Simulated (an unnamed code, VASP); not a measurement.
## TiN in VASP and in the unnamed code

Contents of INCAR:

```
SYSTEM = TiN
  ALGO = Normal
  EDIFF = 1E-6
  EDIFFG = -0.002
  ENCUT = 600
  GGA = CA
  IBRION = 2
  ISIF = 3
  ISMEAR = 0
  LASPH = .TRUE.
  LCHARG = .FALSE.
  LREAL = .FALSE.
  LWAVE = .FALSE.
  NELM = 60
  NSW = 100
  PREC = Accurate
  SIGMA = 0.1
```

KPOINTS

```
k-points
0
G
  14 14 14
  0 0 0
```

POSCAR

```
TiN
1.0
    0.0000000000      2.0862956349      2.0862956349
    2.0862956349      0.0000000000      2.0862956349
    2.0862956349      2.0862956349      0.0000000000
Ti N
1 1
Direct
    0.0000000000      0.0000000000      0.0000000000
    0.5000000000      0.5000000000      0.5000000000
```

Input for the unnamed code:

```yaml
crystal:
  lattice:
    - [0.0, 2.0862956349, 2.0862956349]
    - [2.0862956349, 0.0, 2.0862956349]
    - [2.0862956349, 2.0862956349, 0.0]
  atoms:
    - { symbol: Ti, position: [0.0, 0.0, 0.0] }
    - { symbol: "N", position: [0.5, 0.5, 0.5] }
basis:
  ecutwfc: 420
kpoints:
  mp_grid: { grid: [14, 14, 14] }
hamiltonian:
  xc: lda
  pseudopotentials: { kind: paw, paw: { folder: soft_1 } }
scf:
  occupations: { method: gaussian, width: 0.1 }
output:
  forces: true
  stress: true
  eigenvalues: true
relax:
  adjacent_minimum: "off"
  f_tol: 0.002
  max_steps: 80
  cell: { stress_tol: 0.02 }
```

Alike in both runs: task relaxation of cell and atoms; functional LDA; k mesh 14 × 14 × 14; occupations gaussian, width 0.1 eV; no spin polarisation.

```csv
,VASP,unnamed code
version,VASP 6.6.1,unnamed code
potentials or method,"VASP PAW LDA potentials, release 64 (Ti_sv, N), cutoff 600 eV","scalar-relativistic, plane waves, PAW"
valence electrons in the cell,17,17
```

|  | VASP | unnamed code | unnamed code less VASP |
| --- | --- | --- | --- |
| gap on the k mesh at the Fermi level, each at its own relaxed structure (eV) | none | none | - |
| relaxed volume (Å³/atom) | 9.10 | 9.08 | -0.027 |
| relaxed cell length with the largest relative difference (Å) | 2.953 | 2.950 | -0.0030 |

LDA's correlation is that of Perdew and Zunger in VASP and of Perdew and Wang (1992) in the unnamed code. A gap of «none» marks a metal or a gap that the smearing closes.

How long it took:

- unnamed code: 2.8 s of wall time on 3 threads of an Intel Xeon at 2.3 GHz, started by `dft run input.yaml --threads 3 --pin off --max-ram 6144MiB --backend cpu --events-out ev --progress --plain --runs-dir out`.

Each run was timed once on a host shared with other jobs, which can slow it. The unnamed code's time covers its whole relaxation, of 4 steps. The unnamed code was a development build.
